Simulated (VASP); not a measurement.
A run of VASP 6.6.1:

Contents of INCAR:

```
SYSTEM = HRh12
ALGO = Normal ; DIPOL = 0.5 0.5 0.323
EDIFF = 1E-7 ; ENCUT = 520
GGA = PE ; IDIPOL = 3
ISIF = 2 ; ISMEAR = 0
LASPH = .True. ; LCHARG = .True.
LDIPOL = .True. ; LELF = .True.
LREAL = .False. ; LVACPOTAV = .True.
LVHAR = .True. ; LWAVE = .False.
NBANDS = 102 ; NELM = 100
PREC = Accurate ; SIGMA = 0.1
```

The input KPOINTS:

```
k-points
0
Gamma
  6 6 1
  0 0 0
```

POSCAR

```
HRh12
1.0
    5.4165863251      0.0000000000      0.0000000000
   -2.7082931626      4.6909013593      0.0000000000
    0.0000000000      0.0000000000     19.7966119230
Rh H
12 1
Direct
    0.3333333333      0.1666666667      0.2020547766
    0.3333333333      0.6666666667      0.2020547766
    0.8333333333      0.1666666667      0.2020547766
    0.8333333333      0.6666666667      0.2020547766
    0.1666666667      0.3333333333      0.3106031937
    0.1666666667      0.8333333333      0.3106031937
    0.6666666667      0.3333333333      0.3106031937
    0.6666666667      0.8333333333      0.3106031937
    0.0000000000      0.0000000000      0.4190925172
    0.0000000000      0.5000000000      0.4190925172
    0.5000000000      0.0000000000      0.4190925172
    0.5000000000      0.5000000000      0.4190925172
    0.3333333333      0.1666666667      0.4696757074
```

Potentials or basis: VASP PAW PBE potentials, release 64 (Rh_pv, H).

The run is started by

```bash
$ cat potpaw_PBE.64/Rh_pv/POTCAR potpaw_PBE.64/H/POTCAR > POTCAR
$ mpirun -np 1 vasp_std > vasp.out
```

Hardware: 1 thread of AMD EPYC 7R13, on a shared host.

Q: Estimate the wall time of this run.

A: Run time: 32 min on 1 thread of AMD EPYC 7R13, with other jobs on the host, peak memory 0.63 GiB. Counts: scf iterations 33, k points 7.
